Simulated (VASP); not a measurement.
Set up this calculation in VASP 6.6.1, as the native input.

```
Task                   : relaxation of cell and atoms
Functional             : PBE
Potentials or basis    : VASP PAW PBE potentials, release 64 (Ga_d, H)
Cutoff                 : 600 eV
k mesh                 : 12 × 12 × 8
Occupations            : gaussian, width 0.1 eV
Spin                   : no spin polarisation
Dipole correction      : no
Further INCAR settings : ALGO = Normal; EDIFF = 1e-06; IBRION = 2; EDIFFG = -0.01; NSW = 100; ISIF = 3
```

The structure of GaH3 lies in POSCAR:

```
GaH3
1.0
    4.6763221873      0.0000000000      0.0000000000
   -2.3381610937      4.0498138105      0.0000000000
    0.0000000000      0.0000000000      4.8580833431
Ga H
2 6
Direct
    0.0000000000      0.0000000000      0.0000000000
    0.0000000000      0.0000000000      0.5000000000
    0.2911328795      0.2911328795      0.2500000000
    0.0000000000      0.2911328795      0.7500000000
    0.7088671205      0.0000000000      0.2500000000
    0.7088671205      0.7088671205      0.7500000000
    0.0000000000      0.7088671205      0.2500000000
    0.2911328795      0.0000000000      0.7500000000
```

The input as run:

INCAR

```
ALGO     = Normal         # electronic algorithm
EDIFF    = 1E-6           # SCF threshold, eV
EDIFFG   = -0.01          # ionic threshold
ENCUT    = 600            # plane-wave cutoff, eV
GGA      = PE             # functional
IBRION   = 2              # ionic algorithm
ISIF     = 3              # what is computed and relaxed
ISMEAR   = 0              # smearing method
LASPH    = T              # aspherical terms in the spheres
LCHARG   = F              # write CHGCAR
LREAL    = F              # projectors in reciprocal space
LWAVE    = F              # write WAVECAR
NELM     = 100            # most SCF steps
NSW      = 100            # ionic steps
PREC     = Accurate       # precision mode
SIGMA    = 0.1            # smearing width, eV
```

KPOINTS

```
k-points
0
Gamma
  12 12 8
```

Potentials or basis: VASP PAW PBE potentials, release 64 (Ga_d, H).

Command:

```console
$ cat potpaw_PBE.64/Ga_d/POTCAR potpaw_PBE.64/H/POTCAR > POTCAR
$ mpirun -np 1 vasp_std > vasp.out
```

Results of the run:

| Quantity | Value |
| --- | --- |
| Relaxed volume | 11.38 Å³/atom |
| Relaxed cell | a = 4.698 Å, b = 4.698 Å, c = 4.764 Å, α = 90.00°, β = 90.00°, γ = 120.00° |
| Space group after relaxing (to 0.1 Å) | P6_3/mcm (No. 193) |
| Energy gained by relaxing | 1.5 meV/atom |
| Ionic steps | 6 |
| Pressure after relaxing | 0.1 GPa |
| Largest force after relaxing | 0.006 eV/Å |
| Band gap on the k mesh | zero (bands 16 and 17 overlap by 0.36 eV) |

Wall time 14 min on 1 thread of AMD EPYC 7R43 64-Core Processor (Zen 3), on a shared host, peak memory 0.35 GiB.
